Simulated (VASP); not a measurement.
# C (P1) in VASP: further runs

The runs below take C through single point, with PBE+D3(BJ).

Everything below comes from runs of VASP 6.6.1. Logs are shortened: lines on timing, memory, paths and dates and some standing lists are left out, and cuts for length are marked.

## (1) The cell of the first run

The typed cell holds 4 atoms: a = 2.465 Å, b = 3.615 Å, c = 4.270 Å, α = 72.82°, β = 89.97°, γ = 80.18°.

## (2) Single point, PBE+D3(BJ) (atoms displaced along several vibrational modes)

The input, INCAR:

```
PREC = Accurate
ENCUT = 520
EDIFF = 1E-6
ISMEAR = 0
SIGMA = 0.03
LREAL = False
LASPH = True
NELM = 60
ALGO = Normal
ISIF = 2
LWAVE = False
LCHARG = False
GGA = PE
IVDW = 12
NBANDS = 16
```

The input, KPOINTS:

```
Automatic mesh
0
Gamma
  14 10 8
```

The input, POSCAR:

```
C
1.0
   -1.2327815062      2.1341012746      0.0000000000
   -1.2327815062      0.0000000000     -3.3978816559
   -3.6983445185     -2.1341012746      0.0000000000
C
4
Direct
    0.2395774191      0.0422615206      0.9061301943
    0.7605123807     -0.0422615206      0.4271732057
    0.2469925912      0.0118897284      0.5804061155
    0.7529176090     -0.0118897284      0.0862904845
```

Potentials or basis: VASP PAW PBE potentials, release 64 (C).

Run with:

```console
> cat potpaw_PBE.64/C/POTCAR > POTCAR
> mpirun -np 1 vasp_std > vasp.out
```

OUTCAR:

```text
PREC = Accurate
   ENCUT = 520
   EDIFF = 1E-6
   ISMEAR = 0
   LREAL = False
   LASPH = True
   NELM = 60
   ISIF = 2
   GGA = PE
   IVDW = 12
 IVDW          = 12

 ion  position               nearest neighbor table
   1  0.240  0.042  0.906-   3 1.43   4 1.43   4 1.43
   2  0.761  0.958  0.427-   4 1.43   3 1.43   3 1.44
   3  0.247  0.012  0.580-   1 1.43   2 1.43   2 1.44
   4  0.753  0.988  0.086-   2 1.43   1 1.43   1 1.43

  LATTYP: Found a triclinic cell.
 ALAT       =     3.6146023280
 B/A-ratio  =     1.1812948338
 C/A-ratio  =     0.6818389724
 COS(alpha) =     0.0004620578
 COS(beta)  =     0.1705961997
 COS(gamma) =     0.2954024707

  Lattice vectors:

 A1 = (  -1.2327815062,   0.0000000000,  -3.3978816559)
 A2 = (  -3.6983445185,  -2.1341012746,   0.0000000000)
 A3 = (  -1.2327815062,   2.1341012746,   0.0000000000)

Analysis of symmetry for initial positions (statically):
=====================================================================
 Subroutine PRICEL returns:
 Original cell was already a primitive cell.

 Routine SETGRP: Setting up the symmetry group for a
 triclinic supercell.

 Subroutine GETGRP returns: Found  1 space group operations
 (whereof  1 operations were pure point group operations)
 out of a pool of  2 trial point group operations.

The static configuration has the point symmetry C_1 .

Analysis of symmetry for dynamics (positions and initial velocities):
=====================================================================
 Subroutine PRICEL returns:
 Original cell was already a primitive cell.

 Routine SETGRP: Setting up the symmetry group for a
 triclinic supercell.

 Subroutine GETGRP returns: Found  1 space group operations
 (whereof  1 operations were pure point group operations)
 out of a pool of  2 trial point group operations.

The dynamic configuration has the point symmetry C_1 .

 Subroutine INISYM returns: Found  1 space group operations
 (whereof  1 operations are pure point group operations),
 and found     1 'primitive' translations

----------------------------------------------------------------------------------------

                                     Primitive cell

  volume of cell :      35.7577

  direct lattice vectors                    reciprocal lattice vectors
    -1.232781506  2.134101275  0.000000000    -0.202793438  0.351435993  0.073575252
[... 92 lines left out ...]
   EDIFFG = 0.1E-04   stopping-criterion for IOM
   NSW    =      0    number of steps for IOM
   IBRION =     -1    ionic relax: 0-MD 1-quasi-New 2-CG
   NFREE  =      0    steps in history (QN), initial steepest desc. (CG)
   ISIF   =      2    stress and relaxation
   ISYM   =      2    0-nonsym 1-usesym 2-fastsym
   POTIM  = 0.5000    time-step for ionic-motion
   TEBEG  =    0.0;   TEEND  =   0.0 temperature during run
   PSTRESS=    0.0 pullay stress
   NELECT =      16.0000    total number of electrons
   NUPDOWN=      -1.0000    fix difference up-down
   EMIN   =  10.00;   EMAX   =-10.00  energy-range for DOS
   EFERMI =   0.00;   METHOD = LEGACY
   ISMEAR =     0;   SIGMA  =   0.03  broadening in eV -4-tet -1-fermi 0-gaus
   EFERMI_NEDOS =   21; number of points for ismear=-14 and -15
   IALGO  =     38    algorithm
   IMIX   =      4    mixing-type and parameters
     AMIX     =   0.40;   BMIX     =  1.00
     AMIX_MAG =   1.60;   BMIX_MAG =  1.00
  volume/ion in A,a.u.               =       8.94        60.33
  Fermi-wavevector in a.u.,A,eV,Ry     =   1.252156  2.366231 21.332495  1.567894
  Thomas-Fermi vector in A             =   2.386069
   LORBIT       =      0    0 simple, 1 ext, 2 COOP (PROOUT), +10 PAW based schemes
   GGA     = PE    functional components
   LHFCALC =     F    Hartree Fock is set to
   AEXX    =    0.0000 exact exchange contribution
   IVDW    =    12    specifies the selected vdW correction
   LEPSILON=     F    determine dielectric tensor
   LRPA    =     F    only Hartree local field effects (RPA)
 non-spin polarized calculation
 Gauss-broadening in eV      SIGMA  =   0.03
  energy-cutoff  :      520.00
  volume of cell :       35.76
 maximum number of plane-waves:       981
   NGX =  9   NGY = 13   NGZ = 15

 number of electron      16.0000000 magnetization

 Free energy of the ion-electron system (eV)
  ---------------------------------------------------
  ext. energy  EPLUGINS =         0.00000000
  ---------------------------------------------------
  free energy    TOTEN  =       -36.49505486 eV

  energy without entropy =      -36.49505486  energy(sigma->0) =      -36.49505486

 E-fermi :   4.6008     XC(G=0): -10.2728

 val. band max:        4.4390047519   @ k =  -0.3571   0.3000   0.0000
 cond. band min:       4.8631988855   @ k =   0.3571   0.1000  -0.0000
 fundamental gap:      0.4241941336
 Fermi energy:         4.6007703562

 k-point     1 :       0.0000    0.0000    0.0000
  band No.  band energies     occupation
      1     -14.9905      2.00000
      2      -9.5854      2.00000
      3      -8.5796      2.00000
      4      -1.9146      2.00000
      5      -1.5539      2.00000
      6       1.1729      2.00000
[... 433 lines left out ...]
      3      -8.4971      2.00000
      4      -2.4732      2.00000
      5      -1.9321      2.00000
      6       1.0151      2.00000
[... 8 lines left out ...]
     15      17.1378      0.00000
     16      17.3840      0.00000

 [... further k-points ...]

------------------------ aborting loop because EDIFF is reached ----------------------------------------

 Edisp (eV)   -0.61879

 E8    (eV) :    -0.1752

  FORCE on cell =-STRESS in cart. coord.  units (eV):
  Direction    XX          YY          ZZ          XY          YZ          ZX
  --------------------------------------------------------------------------------------
  -------------------------------------------------------------------------------------
  Total      -0.60641    -0.49992    -0.65636    -0.13807    -0.00886    -0.04288
  in kB     -27.17103   -22.39946   -29.40941    -6.18653    -0.39706    -1.92126
  external pressure =      -26.33 kB  Pullay stress =        0.00 kB

 VOLUME and BASIS-vectors are now :
 -----------------------------------------------------------------------------
  energy-cutoff  :      520.00
  volume of cell :       35.76
      direct lattice vectors                 reciprocal lattice vectors
    -1.232781506  2.134101275  0.000000000    -0.202793438  0.351435993  0.073575252
    -1.232781506  0.000000000 -3.397881656     0.000000000  0.000000000 -0.294301009
    -3.698344518 -2.134101275  0.000000000    -0.202793438 -0.117145331  0.073575252

 POSITION                                       TOTAL-FORCE (eV/Angst)
 -----------------------------------------------------------------------------------
     -3.69863     -1.42249     -0.14360        -0.248851     -0.158856      2.130920
     -3.69806      0.71138     -3.25428        -0.259407     -0.159732     -2.127493
     -2.46569     -0.71154     -0.04040         0.252852      0.159735      1.190644
     -2.46544      1.42265     -3.35748         0.255407      0.158853     -1.194071
 -----------------------------------------------------------------------------------
    total drift:                               -0.000120     -0.000098      0.000024

  FREE ENERGIE OF THE ION-ELECTRON SYSTEM (eV)
  ---------------------------------------------------
  free  energy   TOTEN  =       -37.1138475898 eV

  energy  without entropy=      -37.1138475898  energy(sigma->0) =      -37.11384759
```

OSZICAR:

```text
N       E                     dE             d eps       ncg     rms          rms(c)
DAV:   1     0.249104124228E+02    0.24910E+02   -0.75863E+03 18080   0.908E+02
DAV:   2    -0.364963532154E+02   -0.61407E+02   -0.56241E+02 25312   0.181E+02
DAV:   3    -0.387420447904E+02   -0.22457E+01   -0.22365E+01 23128   0.319E+01
DAV:   4    -0.387605850570E+02   -0.18540E-01   -0.18534E-01 23536   0.345E+00
DAV:   5    -0.387608859377E+02   -0.30088E-03   -0.30087E-03 22824   0.418E-01    0.874E+00
DAV:   6    -0.370321205739E+02    0.17288E+01   -0.11811E+00 23560   0.685E+00    0.509E+00
DAV:   7    -0.364860879971E+02    0.54603E+00   -0.13977E+00 24880   0.761E+00    0.146E+00
DAV:   8    -0.364960341254E+02   -0.99461E-02   -0.66894E-02 21320   0.155E+00    0.272E-01
DAV:   9    -0.364948524468E+02    0.11817E-02   -0.21066E-03 23760   0.328E-01    0.907E-02
DAV:  10    -0.364950412294E+02   -0.18878E-03   -0.42134E-04 21936   0.138E-01    0.421E-02
DAV:  11    -0.364950547814E+02   -0.13552E-04   -0.28466E-05 24120   0.393E-02    0.406E-03
DAV:  12    -0.364950548622E+02   -0.80760E-07   -0.13090E-06 20704   0.822E-03
   1 F= -.37113848E+02 E0= -.37113848E+02  d E =-.725088E-17
```

Run time: 98 s. Hardware: 1 thread of Intel Xeon 6975P-C (Granite Rapids), shared host; peak memory 0.33 GiB.

Results:

```
Free energy                : -37.1138 eV
Pressure                   : -2.6 GPa
Largest force              : 2.151 eV/Å
Dispersion energy per atom : -0.155 eV
```

Forces on the atoms (eV/Å):
```
C   -0.249 -0.159  2.131
C   -0.259 -0.160 -2.127
C    0.253  0.160  1.191
C    0.255  0.159 -1.194
```

Stress tensor (GPa, compression positive):
```
-2.72 -0.62 -0.19
-0.62 -2.24 -0.04
-0.19 -0.04 -2.94
```

Caveat: the cell differs from its parent crystal (atoms displaced along several vibrational modes); forces of over 1 eV/Å act on the atoms, so gaps and moduli don't describe the material at rest.

## (3) Single point, PBE+D3(BJ) (atoms displaced along several vibrational modes)

The input, INCAR:

```
SYSTEM = C
PREC = Accurate
ENCUT = 520
EDIFF = 1E-6
ISMEAR = 0
SIGMA = 0.03
LREAL = .False.
LASPH = .True.
NELM = 100
ALGO = Normal
ISIF = 2
LWAVE = .False.
LCHARG = .False.
GGA = PE
IVDW = 12
NBANDS = 16
```

The input, KPOINTS:

```
regular mesh
0
Gamma
  14 10 8
  0 0 0
```

The input, POSCAR:

```
C
1.0
   -1.2327815062      2.1341012746      0.0000000000
   -1.2327815062      0.0000000000     -3.3978816559
   -3.6983445185     -2.1341012746      0.0000000000
C
4
Direct
    0.2424477577      0.0307249518      0.9089892300
    0.7576420421     -0.0307249518      0.4243141700
    0.2548662443     -0.0198947020      0.5883180320
    0.7450439559      0.0198947020      0.0783785680
```

Potentials or basis: VASP PAW PBE potentials, release 64 (C).

Run with:

```console
> cat potpaw_PBE.64/C/POTCAR > POTCAR
> mpirun -np 1 vasp_std > vasp.out
```

It took 97 s on 1 thread of Intel Xeon 6975P-C (Granite Rapids), shared host; peak memory 0.33 GiB.

Results (log left out):

| Property | Result |
| --- | --- |
| Free energy | -37.3050 eV |
| Pressure | -1.0 GPa |
| Largest force | 1.211 eV/Å |
| Dispersion energy per atom | -0.154 eV |

Forces on the atoms (eV/Å):
```
C    0.224  0.111  1.177
C    0.224  0.115 -1.184
C   -0.223 -0.111 -0.565
C   -0.225 -0.116  0.572
```

Stress tensor (GPa, compression positive):
```
-1.77 -1.87 -0.18
-1.87  0.14 -0.04
-0.18 -0.04 -1.26
```

Caveat: the cell differs from its parent crystal (atoms displaced along several vibrational modes); forces of over 1 eV/Å act on the atoms, so gaps and moduli don't describe the material at rest.
